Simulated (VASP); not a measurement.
A run of VASP 6.6.1 is set up as follows.

The input INCAR:

```
SYSTEM = Ti3Al
PREC = Accurate ; ENCUT = 520
EDIFF = 1E-7 ; ISMEAR = -1
SIGMA = 0.05 ; LREAL = .False.
LASPH = .True. ; NELM = 60
ALGO = Fast ; ISIF = 2
LWAVE = .False. ; LCHARG = .False.
GGA = PS ; NBANDS = 28
```

File KPOINTS:

```
Automatic mesh
0
Gamma
  10 10 3
  0 0 0
```

POSCAR

```
Ti3Al
1.0
    2.8879759913      0.0000000000      0.0000000000
   -1.4439879956      2.5010605740      0.0000000000
    0.0000000000      0.0000000000      9.1016661466
Ti Al
3 1
Direct
    0.3333333333      0.6666666667      0.2494060000
    0.3333333333      0.6666666667      0.7505940000
    0.6666666667      0.3333333333      0.0000000000
    0.6666666667      0.3333333333      0.5000000000
```

Potentials or basis: VASP PAW PBE potentials, release 64 (Ti_sv, Al).

Launch:

```bash
$ cat potpaw_PBE.64/Ti_sv/POTCAR potpaw_PBE.64/Al/POTCAR > POTCAR
$ mpirun -np 1 vasp_std > vasp.out
```

(1) What does it give for the pressure?

(2) Estimate the band gap on the k mesh.

(3) Predict the largest force.

## Answers

(1) 1.0 GPa.

(2) zero (an odd number of electrons rules out a gap without spin polarisation).

(3) 0.070 eV/Å.

Caveat: the PAW data sets were made with another functional, which shifts forces and pressure a little.

Cost: the PBEsol single point behind this (4 atoms in its input) took 3.3 min of wall time on one MPI rank of Intel Xeon Platinum 8488C (Sapphire Rapids). The host was shared, so the time is rough.
